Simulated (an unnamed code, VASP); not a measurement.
# SiF4 in VASP and in the unnamed code

```
Si F
1.0
     5.76066    0.00000    0.00000
    -2.88033    4.98888    0.00000
     0.00000    0.00000   24.51646
Si F
1 4
Direct
  0.80070 0.25508 0.68464
  0.63268 0.34062 0.72180
  0.97077 0.17027 0.72133
  0.99655 0.50086 0.64795
  0.60313 0.00883 0.64826
```

Alike in both runs: task single point; functional PBE; dispersion D3(BJ); k mesh 4 × 4 × 1; occupations gaussian, width 0.1 eV; no spin polarisation.

```csv
,VASP,unnamed code
version,VASP 6.6.1,unnamed code
potentials or method,"VASP PAW PBE potentials, release 64 (Si, F)","scalar-relativistic, plane waves, PAW"
plane-wave cutoff (eV),520,420
valence electrons in the cell,32,32
```

The unnamed code gave:

* gap on the k mesh at the Fermi level (eV): 8.41
* rms of the force components (eV/Å): 0.035

**Question.** Estimate VASP's values.

**Answer.** gap on the k mesh at the Fermi level (eV): 8.40; rms of the force components (eV/Å): 0.120.

Atom by atom the forces differ by 0.125 eV/Å (rms over components).

Time and hardware:

|  | VASP | unnamed code |
| --- | --- | --- |
| wall time | not given | 3.5 s |
| run on | 1 core | 4 threads |
| processor | virtual AMD Turin | Arm Neoverse V2 |
| launch command | `mpirun -np 1 vasp_std > vasp.out` | `dft run input.yaml --threads 4 --pin off --max-ram 10240MiB --backend cpu --events-out ev --progress --plain --runs-dir out` |

Each run was timed once on a shared host, so it is rough. A time includes anything else that the run computed. The unnamed code was a development build.
